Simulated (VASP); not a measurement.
# AlO4 (P1) in VASP: single point with PBE

Aim: the single point of AlO4 with PBE.

All numbers are computed with VASP 6.6.1; they aren't measurements. Logs are shortened: lines on timing, memory, paths and dates and some standing lists are left out, and cuts for length are marked.

### Step 1. The cell of the first run

The typed cell holds 10 atoms: a = 3.771 Å, b = 3.758 Å, c = 7.511 Å, α = 92.76°, β = 89.57°, γ = 91.15°.

### Step 2. Single point, PBE, collinear spin, ferromagnetic start

The input, INCAR:

```
SYSTEM = AlO4
PREC = Accurate
ENCUT = 520
EDIFF = 1E-7
ISMEAR = 0
SIGMA = 0.2
LREAL = .False.
LASPH = .True.
NELM = 150
ALGO = Fast
ISIF = 2
LWAVE = .False.
LCHARG = .False.
ISPIN = 2
MAGMOM = 0 0 0.98 0.98 0.98 0.98 0.98 0.98 2.12 2.12
LORBIT = 11
GGA = PE
NBANDS = 42
```

The input, KPOINTS:

```
Automatic mesh
0
Gamma
  6 6 4
  0 0 0
```

The input, POSCAR:

```
AlO4
1.0
    0.0141153951      3.7710030102     -0.0367779559
   -0.0908976091     -0.0381882572      3.7570345405
    7.5085498265      0.0267730660     -0.1795948058
Al O
2 8
Direct
    0.4924912683      0.5174007327      0.2412581177
    0.4924680429      0.5173709297      0.7412563593
    0.4916939080      0.5189107030     -0.0090088874
    0.4917008358      0.5189296049      0.4909941563
   -0.0076883045      0.5156305105      0.2417916688
   -0.0077122084      0.5155768344      0.7417870785
    0.4923577676      0.0179543578      0.2407938748
    0.4923353991      0.0179252823      0.7408072291
    0.0311843443     -0.0698089315      0.0351644109
    0.0311689468     -0.0698900238      0.5351559919
```

Potentials or basis: VASP PAW PBE potentials, release 64 (Al, O).

Run with:

```console
$ cat potpaw_PBE.64/Al/POTCAR potpaw_PBE.64/O/POTCAR > POTCAR
$ mpirun -np 1 vasp_std > vasp.out
```

OUTCAR:

```text
SYSTEM = AlO4
   PREC = Accurate
   ENCUT = 520
   EDIFF = 1E-7
   ISMEAR = 0
   LREAL = .False.
   LASPH = .True.
   NELM = 150
   ISIF = 2
   ISPIN = 2
   LORBIT = 11
   GGA = PE

 ion  position               nearest neighbor table
   1  0.492  0.517  0.241-   4 1.88   7 1.88   3 1.88   7 1.88   5 1.89   5 1.89
   2  0.492  0.517  0.741-   3 1.88   8 1.88   4 1.88   8 1.88   6 1.89   6 1.89
   3  0.492  0.519  0.991-   2 1.88   1 1.88
   4  0.492  0.519  0.491-   1 1.88   2 1.88
   5  0.992  0.516  0.242-   1 1.89   1 1.89
   6  0.992  0.516  0.742-   2 1.89   2 1.89
   7  0.492  0.018  0.241-   1 1.88   1 1.88
   8  0.492  0.018  0.741-   2 1.88   2 1.88
   9  0.031  0.930  0.035-
  10  0.031  0.930  0.535-

  LATTYP: Found a triclinic cell.
 ALAT       =     3.7583279869
 B/A-ratio  =     1.9984272532
 C/A-ratio  =     1.0034272635
 COS(alpha) =     0.0075394774
 COS(beta)  =     0.0199998836
 COS(gamma) =     0.0481182892

  Lattice vectors:

 A1 = (  -0.0908976091,  -0.0381882572,   3.7570345405)
 A2 = (  -7.5085498265,  -0.0267730660,   0.1795948058)
 A3 = (  -0.0141153951,  -3.7710030102,   0.0367779559)

Analysis of symmetry for initial positions (statically):
=====================================================================
 Subroutine PRICEL returns:
 Original cell was already a primitive cell.

 Routine SETGRP: Setting up the symmetry group for a
 triclinic supercell.

 Subroutine GETGRP returns: Found  1 space group operations
 (whereof  1 operations were pure point group operations)
 out of a pool of  2 trial point group operations.

The static configuration has the point symmetry C_1 .

Analysis of symmetry for dynamics (positions and initial velocities):
=====================================================================
 Subroutine PRICEL returns:
 Original cell was already a primitive cell.

 Routine SETGRP: Setting up the symmetry group for a
 triclinic supercell.

 Subroutine GETGRP returns: Found  1 space group operations
 (whereof  1 operations were pure point group operations)
 out of a pool of  2 trial point group operations.

The dynamic configuration has the point symmetry C_1 .

Analysis of structural, dynamic, and magnetic symmetry:
=====================================================================
 Subroutine PRICEL returns:
 Original cell was already a primitive cell.

 Routine SETGRP: Setting up the symmetry group for a
 triclinic supercell.

 Subroutine GETGRP returns: Found  1 space group operations
 (whereof  1 operations were pure point group operations)
 out of a pool of  2 trial point group operations.

The overall configuration has the point symmetry C_1 .

 Subroutine INISYM returns: Found  1 space group operations
 (whereof  1 operations are pure point group operations),
 and found     1 'primitive' translations

----------------------------------------------------------------------------------------

                                     Primitive cell

  volume of cell :     106.3062

  direct lattice vectors                    reciprocal lattice vectors
     0.014115395  3.771003010 -0.036777956    -0.000881688  0.265210821  0.002674395
    -0.090897609 -0.038188257  3.757034540     0.006361509  0.002573830  0.266347441
     7.508549827  0.026773066 -0.179594806     0.133260179 -0.000467414  0.003219343

  length of vectors
     3.771208767  3.758327987  7.510745075     0.265225770  0.266435832  0.133299879

  position of ions in fractional coordinates (direct lattice)
     0.492491268  0.517400733  0.241258118
     0.492468043  0.517370930  0.741256359
     0.491693908  0.518910703  0.990991113
     0.491700836  0.518929605  0.490994156
     0.992311695  0.515630511  0.241791669
[... 74 lines left out ...]
   total plane-waves  NPLWV =  43904
   dimension x,y,z NGX =    28 NGY =   28 NGZ =   56
   dimension x,y,z NGXF=    56 NGYF=   56 NGZF=  112
   ions per type =               2   8
   NGX,Y,Z   is equivalent  to a cutoff of  12.34, 12.39, 12.40 a.u.
   NGXF,Y,Z  is equivalent  to a cutoff of  24.69, 24.77, 24.79 a.u.
 SYSTEM =  AlO4
   PREC   = accura    normal or accurate (medium, high low for compatibility)
   ISTART =      0    job   : 0-new  1-cont  2-samecut
   ICHARG =      2    charge: 1-file 2-atom 10-const
   ISPIN  =      2    spin polarized calculation?
   LNONCOLLINEAR =      F non collinear calculations
   LSORBIT =      F    spin-orbit coupling
   LASPH  =      T    aspherical Exc in radial PAW
   ENCUT  =  520.0 eV  38.22 Ry    6.18 a.u.   7.01  6.99 13.97*2*pi/ulx,y,z
   NELM   =    150;   NELMIN=  2; NELMDL= -5     # of ELM steps
   EDIFF  = 0.1E-06   stopping-criterion for ELM
   LREAL  =      F    real-space projection
   EDIFFG = 0.1E-05   stopping-criterion for IOM
   NSW    =      0    number of steps for IOM
   IBRION =     -1    ionic relax: 0-MD 1-quasi-New 2-CG
   NFREE  =      0    steps in history (QN), initial steepest desc. (CG)
   ISIF   =      2    stress and relaxation
   ISYM   =      2    0-nonsym 1-usesym 2-fastsym
   POTIM  = 0.5000    time-step for ionic-motion
   TEBEG  =    0.0;   TEEND  =   0.0 temperature during run
   PSTRESS=    0.0 pullay stress
   NELECT =      54.0000    total number of electrons
   NUPDOWN=      -1.0000    fix difference up-down
   EMIN   =  10.00;   EMAX   =-10.00  energy-range for DOS
   EFERMI =   0.00;   METHOD = LEGACY
   ISMEAR =     0;   SIGMA  =   0.20  broadening in eV -4-tet -1-fermi 0-gaus
   EFERMI_NEDOS =   21; number of points for ismear=-14 and -15
   IALGO  =     68    algorithm
   IMIX   =      4    mixing-type and parameters
     AMIX     =   0.40;   BMIX     =  1.00
     AMIX_MAG =   1.60;   BMIX_MAG =  1.00
  volume/ion in A,a.u.               =      10.63        71.74
  Fermi-wavevector in a.u.,A,eV,Ry     =   1.306231  2.468418 23.214785  1.706239
  Thomas-Fermi vector in A             =   2.437047
   LORBIT       =     11    0 simple, 1 ext, 2 COOP (PROOUT), +10 PAW based schemes
   GGA     = PE    functional components
   LHFCALC =     F    Hartree Fock is set to
   AEXX    =    0.0000 exact exchange contribution
   IVDW    =     0    specifies the selected vdW correction
   LEPSILON=     F    determine dielectric tensor
   LRPA    =     F    only Hartree local field effects (RPA)
 spin polarized calculation
 RMM-DIIS sequential band-by-band and
 Gauss-broadening in eV      SIGMA  =   0.20
  energy-cutoff  :      520.00
  volume of cell :      106.31
 maximum number of plane-waves:      2884
   NGX = 15   NGY = 13   NGZ = 27

 number of electron      53.9999959 magnetization       9.9998421

 number of electron      53.9999959 magnetization      10.0001856

 Free energy of the ion-electron system (eV)
  ---------------------------------------------------
  ext. energy  EPLUGINS =         0.00000000
  ---------------------------------------------------
  free energy    TOTEN  =       -51.24217094 eV

  energy without entropy =      -51.17938584  energy(sigma->0) =      -51.21077839

 E-fermi :   1.4140     XC(G=0): -10.2864

 val. band max:        1.4132628305   @ k =   0.5000   0.5000   0.2500
 cond. band min:       1.4142684914   @ k =  -0.1667   0.0000   0.2500
 fundamental gap:      0.0010056610
 Fermi energy:         1.4139985292

 spin component 1

 k-point     1 :       0.0000    0.0000    0.0000
  band No.  band energies     occupation
      1     -18.1735      1.00000
      2     -17.4097      1.00000
      3     -16.6968      1.00000
      4     -15.8182      1.00000
      5     -15.5973      1.00000
      6     -15.5909      1.00000
[... 997 lines left out ...]
     38      15.2486      0.00000
     39      15.4914      0.00000

 [... further k-points ...]

 spin component 2

 k-point     1 :       0.0000    0.0000    0.0000
  band No.  band energies     occupation
      1     -16.5048      1.00000
      2     -15.6582      1.00000
      3     -14.8851      1.00000
      4     -13.8774      1.00000
      5     -13.8739      1.00000
      6     -13.8383      1.00000
[... 997 lines left out ...]
     38      15.7987      0.00000
     39      16.3193      0.00000

 [... further k-points ...]

 [bands above 39 left out]

------------------------ aborting loop because EDIFF is reached ----------------------------------------

  FORCE on cell =-STRESS in cart. coord.  units (eV):
  Direction    XX          YY          ZZ          XY          YZ          ZX
  --------------------------------------------------------------------------------------
  -------------------------------------------------------------------------------------
  Total       -0.1411547     -0.1631660     -0.1725003      0.0618355      0.0095898      0.0076645
  in kB       -2.1273916     -2.4591301     -2.5998113      0.9319446      0.1445305      0.1155146
  external PRESSURE =      -2.3954443 kB  Pullay stress =       0.0000000 kB

 VOLUME and BASIS-vectors are now :
 -----------------------------------------------------------------------------
  energy-cutoff  :      520.00
  volume of cell :      106.31
      direct lattice vectors                 reciprocal lattice vectors
     0.014115395  3.771003010 -0.036777956    -0.000881688  0.265210821  0.002674395
    -0.090897609 -0.038188257  3.757034540     0.006361509  0.002573830  0.266347441
     7.508549827  0.026773066 -0.179594806     0.133260179 -0.000467414  0.003219343

 POSITION                                       TOTAL-FORCE (eV/Angst)
 -----------------------------------------------------------------------------------
      1.77142      1.84389      1.88245        -0.000755      0.000285     -0.001084
      5.52568      1.85719      1.79254        -0.000750      0.000318     -0.001161
      7.40068      1.86089      1.75351         0.003944     -0.000462     -0.001065
      3.64643      1.84753      1.84337         0.003652     -0.000513     -0.001334
      1.78264      3.72879      1.85732        -0.002079      0.000488      0.002834
      5.53689      3.74209      1.76732        -0.001911      0.000657      0.003048
      1.81333      1.86244      0.00610        -0.000688     -0.000251     -0.002640
      5.56771      1.87575     -0.08381        -0.000907     -0.000304     -0.002647
      0.17992      0.08302      3.48730        -0.000267     -0.000066      0.001938
      3.93414      0.09635      3.39720        -0.000240     -0.000150      0.002110
 -----------------------------------------------------------------------------------
    total drift:                               -0.000039     -0.001018      0.000717

  FREE ENERGIE OF THE ION-ELECTRON SYSTEM (eV)
  ---------------------------------------------------
  free  energy   TOTEN  =       -51.2421709391 eV

  energy  without entropy=      -51.1793858393  energy(sigma->0) =      -51.21077839

 total charge

# of ion       s       p       d       tot
------------------------------------------
    1        0.297   0.395   0.000   0.692
    2        0.297   0.395   0.000   0.692
    3        1.590   3.297   0.000   4.888
    4        1.590   3.297   0.000   4.888
    5        1.591   3.293   0.000   4.884
    6        1.591   3.293   0.000   4.884
    7        1.590   3.296   0.000   4.886
    8        1.590   3.296   0.000   4.886
    9        1.639   2.931   0.000   4.569
   10        1.639   2.931   0.000   4.569
--------------------------------------------------
tot         13.415  26.425   0.000  39.840

 magnetization (x)

# of ion       s       p       d       tot
------------------------------------------
    1       -0.011  -0.018   0.000  -0.029
    2       -0.011  -0.018   0.000  -0.029
    3        0.013   0.857   0.000   0.871
    4        0.013   0.857   0.000   0.871
    5        0.014   0.867   0.000   0.881
    6        0.014   0.867   0.000   0.881
    7        0.013   0.860   0.000   0.873
    8        0.013   0.860   0.000   0.873
    9        0.017   1.620   0.000   1.638
   10        0.017   1.620   0.000   1.638
--------------------------------------------------
tot          0.094   8.375   0.000   8.468
```

Wall time 14 min (1 thread of Oxide Virtual Turin-like, shared host); peak memory 0.5 GiB.

What came out:

```
Free energy                                           : -51.2422 eV
Pressure                                              : -0.2 GPa
Largest force                                         : 0.004 eV/Å
Band gap on the k mesh                                : zero (filled and empty bands overlap)
Net moment                                            : 10.00 μB per cell
Site moments                                          : Al -0.03; O +0.87, +0.88, +1.64 (each value once) μB
Valence electrons inside the program's atomic spheres : Al 0.69; O 4.89, 4.88, 4.57 (each value once)
```

Forces on the atoms (eV/Å):
```
Al  -0.001  0.000 -0.001
Al  -0.001  0.000 -0.001
O    0.004  0.000 -0.001
O    0.004 -0.001 -0.001
O   -0.002  0.000  0.003
O   -0.002  0.001  0.003
O   -0.001  0.000 -0.003
O   -0.001  0.000 -0.003
O    0.000  0.000  0.002
O    0.000  0.000  0.002
```
